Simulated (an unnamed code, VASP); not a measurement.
# Two plane-wave programs on Mg

File INCAR:

```
SYSTEM = Mg
PREC     = Accurate       ! precision mode
ENCUT    = 600            ! plane-wave cutoff, eV
EDIFF    = 1E-6           ! SCF threshold, eV
ISMEAR   = 0              ! smearing method
SIGMA    = 0.1            ! smearing width, eV
LREAL    = .FALSE.        ! projectors in reciprocal space
LASPH    = .TRUE.         ! aspherical terms in the spheres
NELM     = 120            ! most SCF steps
ALGO     = Normal         ! electronic algorithm
ISIF     = 2              ! what is computed and relaxed
LWAVE    = .FALSE.        ! write WAVECAR
LCHARG   = .FALSE.        ! write CHGCAR
GGA      = PE             ! functional
NBANDS   = 7              ! bands
GGA_COMPAT= .FALSE.
```

Contents of KPOINTS:

```
Automatic mesh
0
G
  16 16 16
  0 0 0
```

Contents of POSCAR:

```
Mg
1.0
    0.0000000000      2.1782299885      2.1782299885
    2.1782299885      0.0000000000      2.1782299885
    2.1782299885      2.1782299885      0.0000000000
Mg
1
Direct
    0.0000000000      0.0000000000      0.0000000000
```

Input for the unnamed code:

```yaml
crystal:
  lattice:
    - [0.0, 2.1782299885, 2.1782299885]
    - [2.1782299885, 0.0, 2.1782299885]
    - [2.1782299885, 2.1782299885, 0.0]
  atoms:
    - { symbol: Mg, position: [0.0, 0.0, 0.0] }
basis:
  ecutwfc: 420
kpoints:
  mp_grid: { grid: [16, 16, 16] }
hamiltonian:
  xc: pbe
scf:
  occupations: { method: gaussian, width: 0.1 }
output:
  forces: true
  stress: true
  eigenvalues: true
```

Alike in both runs: task single point; functional PBE; k mesh 16 × 16 × 16; occupations gaussian, width 0.1 eV; no spin polarisation.

```csv
,VASP,unnamed code
version,VASP 6.6.1,unnamed code
potentials or method,"VASP PAW PBE potentials, release 64 (Mg)","scalar-relativistic, plane waves, PAW"
plane-wave cutoff (eV),600,420
valence electrons in the cell,2,10
```

|  | VASP | unnamed code | unnamed code less VASP |
| --- | --- | --- | --- |
| gap on the k mesh at the Fermi level (eV) | none | none | - |
| pressure (GPa) | 4.8 | 4.9 | +0.11 |

A gap of «none» marks a metal or a gap that the smearing closes. With one functional, cell and mesh, what is left measures potentials, basis and numerics. VASP's potentials hold 2 valence electrons a cell and the unnamed code's 10, so a difference there can come from the potentials and not from the codes.

How long it took:

|  | unnamed code | VASP |
| --- | --- | --- |
| wall time | 4.3 s | not given |
| run on | 1 thread | 1 core |
| processor | not recorded | Intel Xeon Platinum 8259CL (Skylake/Cascade Lake) |
| launch command | `dft run input.yaml --threads 1 --pin off --max-ram 1331MiB --backend cpu --events-out ev --progress --plain --runs-dir out` | `mpirun -np 1 vasp_std > vasp.out` |

Each run was timed once on a shared host, so it is rough. A time includes anything else that the run computed. The unnamed code was a development build.
